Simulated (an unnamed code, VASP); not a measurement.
## One calculation of I, two programs

```
I
1.0
     3.63503   -2.39502    0.00000
     3.63503    2.39502    0.00000
     0.00000    0.00000    9.79344
I
4
Cartesian
  3.6350 -0.7152 3.7646
  3.6350 1.6799 1.1321
  3.6350 0.7152 6.0288
  3.6350 -1.6799 8.6613
```

Alike in both runs: task relaxation of cell and atoms; functional PBEsol; k mesh 7 × 7 × 3; occupations fermi-dirac, width 0.05 eV; no spin polarisation.

|  | VASP | unnamed code |
| --- | --- | --- |
| version | VASP 6.6.1 | unnamed code |
| potentials or method | VASP PAW PBE potentials, release 64 (I), cutoff 600 eV | all-electron LAPW, scalar-relativistic |

VASP gave:

| Item | Value |
| --- | --- |
| relaxed volume (Å³/atom) | 39.64 |
| relaxed length of the cell vector where the two differ most in proportion (Å) | 9.671 |

Task: Estimate the unnamed code's values.

Result: Relaxed volume (Å³/atom): 39.61; relaxed length of the cell vector where the two differ most in proportion (Å): 9.622.

VASP's potentials were made for PBE, not for PBEsol. The unnamed code ran all-electron here, and VASP with PAW potentials.

Spin-orbit coupling is off throughout.

Time and hardware:

- unnamed code: 7.3 min of wall time on 2 threads of an Intel Xeon at 2.5 GHz (Skylake/Cascade Lake), started by `dft run input.yaml --threads 2 --pin off --max-ram 8192MiB --backend cpu --events-out ev --progress --plain --runs-dir out`.

Each run was timed once on a host shared with other jobs, which can slow it. The unnamed code's time covers its whole relaxation, of 9 steps. The unnamed code was a development build. These times show the scale of the cost.
